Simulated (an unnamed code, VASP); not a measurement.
## H3W8C3S16 in VASP and in the unnamed code

```
W S C H
1.0
    12.61200    0.00000    0.00000
    -6.30600   10.92231    0.00000
     0.00000    0.00000   18.64000
W S C H
16 32 6 6
Cartesian
  0.0082 0.0055 4.0669
  -1.5691 2.7363 4.0686
  -3.1451 5.4668 4.0669
  -4.7222 8.1966 4.0680
  3.1607 0.0059 4.0708
  1.5849 2.7360 4.0668
  0.0076 5.4669 4.0668
  -1.5685 8.1969 4.0707
  6.3140 0.0059 4.0707
  4.7374 2.7366 4.0679
  3.1610 5.4661 4.0613
  1.5845 8.1969 4.0678
  9.4667 0.0060 4.0668
  7.8905 2.7362 4.0669
  6.3143 5.4667 4.0614
  4.7381 8.1970 4.0613
  1.5832 0.9165 5.6439
  1.5857 0.9151 2.4935
  0.0088 3.6467 5.6423
  0.0073 3.6458 2.4933
  -1.5687 6.3754 5.6438
  -1.5688 6.3782 2.4935
  -3.1469 9.1064 5.6449
  -3.1443 9.1079 2.4960
  4.7374 0.9178 5.6452
  4.7373 0.9148 2.4956
  3.1605 3.6495 5.6406
  3.1613 3.6434 2.4900
  1.5871 6.3745 5.6400
  1.5823 6.3782 2.4904
  0.0095 9.1067 5.6451
  0.0068 9.1082 2.4957
  7.8914 0.9166 5.6438
  7.8890 0.9154 2.4935
  6.3144 3.6497 5.6403
  6.3137 3.6437 2.4905
  4.7375 6.3765 5.6257
  4.7376 6.3765 2.4842
  3.1643 9.1062 5.6396
  3.1587 9.1086 2.4909
  11.0435 0.9148 5.6426
  11.0436 0.9165 2.4931
  9.4659 3.6470 5.6429
  9.4673 3.6462 2.4928
  7.8879 6.3746 5.6406
  7.8928 6.3783 2.4902
  6.3110 9.1063 5.6405
  6.3167 9.1087 2.4902
  4.7512 7.7744 8.7370
  5.9536 7.0626 8.7364
  5.9385 5.6655 8.7371
  4.7209 4.9800 8.7363
  3.5185 5.6914 8.7367
  3.5339 7.0886 8.7363
  4.7624 8.8649 8.7222
  6.9037 7.5980 8.7222
  6.8769 5.1099 8.7225
  4.7104 3.8894 8.7220
  2.5680 5.1568 8.7219
  2.5950 7.6435 8.7217
```

Alike in both runs: task single point; functional PBE; dispersion D3(BJ); k mesh 1 × 1 × 1; occupations gaussian, width 0.03 eV; no spin polarisation.

```csv
,VASP,unnamed code
version,VASP 6.6.1,unnamed code
potentials or method,"VASP PAW PBE potentials, release 64 (W_sv, S, C, H)","scalar-relativistic, plane waves, PAW"
plane-wave cutoff (eV),520,420
valence electrons in the cell,446,446
```

```csv
,VASP,unnamed code,unnamed code less VASP
gap on the k mesh at the Fermi level (eV),2.41,2.40,-0.007
rms of the force components (eV/Å),0.005,0.004,-0.0005
```

Neither program's run includes spin-orbit coupling.

Run times:

- unnamed code: 14 s of wall time on 8 threads of an Arm Neoverse V2, started by `dft run input.yaml --threads 8 --pin off --max-ram 15360MiB --backend cpu --events-out ev --progress --plain --runs-dir out`.

Each time is that of a single run on a shared host, so it is rough. A run may also have computed things that aren't shown. The unnamed code was a development build.
